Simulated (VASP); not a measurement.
The system is Sn5Se4S6.

```
Sn Se S
1.0
    -0.00089    0.01079   -5.91189
     0.00014   -6.47028    0.01165
    -9.34230    3.23534   -0.00722
Sn Se S
5 4 6
Direct
  0.00127 0.80314 0.59988
  0.00292 0.40373 0.80299
  0.00194 0.60216 0.19721
  0.00545 0.19368 0.40018
  0.00474 0.99738 0.99973
  0.73065 0.46529 0.60093
  0.72827 0.06613 0.80012
  0.73150 0.26451 0.19969
  0.27641 0.53515 0.39975
  0.75669 0.86556 0.39755
  0.75491 0.66788 0.00198
  0.25067 0.13453 0.60201
  0.25093 0.33344 0.99795
  0.25311 0.93226 0.19820
  0.25053 0.73518 0.80183
```

Base run:

```yaml
Program: VASP 6.6.1
Functional: PBE
Dispersion: D3(BJ)
Potentials_or_basis: VASP PAW PBE potentials, release 64 (Sn_d, Se, S)
Cutoff: 520 eV
k_mesh: 6 × 6 × 4
Occupations: gaussian, width 0.02 eV
Spin: no spin polarisation
```

Its results: band gap on the k mesh 0.89 eV (least direct gap 1.20 eV); pressure 0.0 GPa; largest force 0.027 eV/Å.

Question: The run is repeated on the same cell with these changes: k mesh from 6 × 6 × 4 to 2 × 2 × 2; further incar settings from LREAL = Auto; ALGO = Normal; EDIFF = 1e-07; NBANDS = 78 to LREAL = Auto; ALGO = Normal; EDIFF = 1e-06; NBANDS = 78. What comes out?

Answer: Band gap on the k mesh 0.99 eV (least direct gap 1.29 eV); pressure -0.1 GPa; largest force 0.037 eV/Å.

Caveats: some runs use coarse meshes; spin-orbit coupling is left out, which moves the levels of the heavy elements.

A k mesh can miss the band edges.

Of two timed runs behind this (PBE+D3(BJ) single point; inputs of 15 atoms), the shorter took 5 min of wall time and the longer 15 min, on 1 to 4 MPI ranks of Intel Xeon 6975P-C (Granite Rapids) or Intel Xeon Platinum 8259CL (Skylake/Cascade Lake). Launch command of the longer: `mpirun -np 4 vasp_std > vasp.out`. The hosts were shared with other jobs.
